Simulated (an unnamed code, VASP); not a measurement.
Two plane-wave programs on SnO

INCAR

```
  PREC = Accurate
  ENCUT = 520
  EDIFF = 1E-6
  ISMEAR = 0
  SIGMA = 0.05
  LREAL = False
  LASPH = True
  NELM = 60
  ALGO = Normal
  ISIF = 2
  LWAVE = False
  LCHARG = False
  LDIPOL = True
  IDIPOL = 3
  DIPOL = 0.5 0.5 0.415
  GGA = PE
  IVDW = 12
  NBANDS = 50
```

KPOINTS

```
Automatic mesh
0
Gamma
  7 7 1
```

Contents of POSCAR:

```
SnO
1.0
    3.8201528543      0.0002954551      0.0000000000
   -0.0003145191      3.8201528528      0.0000000000
    0.0000000000      0.0000000000     22.2260743460
Sn O
4 4
Direct
    0.9999452911      0.9999452911      0.2024649036
    0.4999452911      0.4999452911      0.3087831466
    0.6666119578      0.4999452911      0.5202464904
    1.1666119578      0.9999452911      0.6265647333
    0.9999461074      0.4999461074      0.2556240251
    0.4999461074      0.9999461074      0.2556240251
    0.6666111415      0.9999444748      0.5734056119
    1.1666111415      0.4999444748      0.5734056119
```

Input for the unnamed code:

```yaml
crystal:
  lattice:
    - [3.8201528543, 0.0002954551, 0.0]
    - [-0.0003145191, 3.8201528528, 0.0]
    - [0.0, 0.0, 22.226074346]
  atoms:
    - { symbol: Sn, position: [0.9999452911, 0.9999452911, 0.2024649036] }
    - { symbol: O, position: [0.9999461074, 0.4999461074, 0.2556240251] }
    - { symbol: O, position: [0.4999461074, 0.9999461074, 0.2556240251] }
    - { symbol: Sn, position: [0.4999452911, 0.4999452911, 0.3087831466] }
    - { symbol: Sn, position: [0.6666119578, 0.4999452911, 0.5202464904] }
    - { symbol: O, position: [0.6666111415, 0.9999444748, 0.5734056119] }
    - { symbol: O, position: [1.1666111415, 0.4999444748, 0.5734056119] }
    - { symbol: Sn, position: [1.1666119578, 0.9999452911, 0.6265647333] }
basis:
  ecutwfc: 420
kpoints:
  mp_grid: { grid: [7, 7, 1] }
hamiltonian:
  xc: pbe
  pseudopotentials: { kind: paw, paw: { folder: soft_1 } }
  dispersion: d3bj
scf:
  occupations: { method: gaussian, width: 0.05 }
output:
  forces: true
  eigenvalues: true
efield:
  axis: 3
  dipole_correction: true
  ramp_width: 0.04
```

Alike in both runs: task single point; functional PBE; dispersion D3(BJ); k mesh 7 × 7 × 1; occupations gaussian, width 0.05 eV; no spin polarisation.

```csv
,VASP,unnamed code
version,VASP 6.6.1,unnamed code
potentials or method,"VASP PAW PBE potentials, release 64 (Sn_d, O)","scalar-relativistic, plane waves, PAW"
plane-wave cutoff (eV),520,420
valence electrons in the cell,80,80
```

|  | VASP | unnamed code | unnamed code less VASP |
| --- | --- | --- | --- |
| gap on the k mesh at the Fermi level (eV) | 2.63 | 2.68 | +0.043 |
| least direct gap on the mesh (eV) | 2.66 | 2.71 | +0.041 |
| rms of the force components (eV/Å) | 0.044 | 0.009 | -0.0353 |

The unnamed code's warnings: structure snapped to symmetry.

Run times:

- unnamed code: 26 s of wall time on 2 threads of an Intel Xeon at 2.5 GHz (Skylake/Cascade Lake), started by `dft run input.yaml --threads 2 --pin off --max-ram 6144MiB --backend cpu --events-out ev --progress --plain --runs-dir out`.

Each run was timed once on a host shared with other jobs, which can slow it. A run may also have computed things that aren't shown. The unnamed code was a development build. These times show the scale of the cost.
